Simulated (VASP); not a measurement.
Here is a VASP 6.6.1 calculation.

File INCAR:

```
SYSTEM = PbS
PREC = Accurate
ENCUT = 500
EDIFF = 1E-7
ISMEAR = 1
SIGMA = 0.02
LREAL = .FALSE.
LASPH = .TRUE.
NELM = 120
ALGO = Normal
ISIF = 3
LWAVE = .FALSE.
LCHARG = .FALSE.
GGA = RE
IVDW = 12
IBRION = 2
NSW = 80
EDIFFG = -0.01
GGA_COMPAT = .FALSE.
NELMIN = 4
```

KPOINTS

```
regular mesh
0
G
  6 6 6
  0 0 0
```

The input POSCAR:

```
PbS
1.0
    0.0000000000      2.9657500000      2.9657500000
    2.9657500000      0.0000000000      2.9657500000
    2.9657500000      2.9657500000      0.0000000000
Pb S
1 1
Direct
    0.0000000000      0.0000000000      0.0000000000
    0.5000000000      0.5000000000      0.5000000000
```

Potentials or basis: VASP PAW PBE potentials, release 64 (Pb_d, S).

Command:

```bash
$ cat potpaw_PBE.64/Pb_d/POTCAR potpaw_PBE.64/S/POTCAR > POTCAR
$ mpirun -np 1 vasp_std > vasp.out
```

Q: Estimate the band gap on the k mesh.

A: 0.40 eV.

Q: What does it give for the relaxed volume?

A: 25.85 Å³/atom.

Q: Estimate the relaxed cell.

A: a = 4.182 Å, b = 4.182 Å, c = 4.182 Å, α = 60.00°, β = 60.00°, γ = 60.00°.

Final structure:
```yaml
crystal:
  lattice:
    - [0.00000, 2.95686, 2.95686]
    - [2.95686, 0.00000, 2.95686]
    - [2.95686, 2.95686, 0.00000]
  atoms:
    - { symbol: Pb, position: [0.00000, 0.00000, 0.00000] }
    - { symbol: S, position: [0.50000, 0.50000, 0.50000] }
```

Caveat: the PAW data sets were made with another functional, which shifts forces and pressure a little; spin-orbit coupling is left out, which moves the levels of the heavy elements. A k mesh can miss the band edges.

The revPBE+D3(BJ) cell relaxation behind this (2 atoms in its input) took 33 s of wall time on one MPI rank of Intel Xeon (Emerald Rapids). The host was shared, so the time is rough.
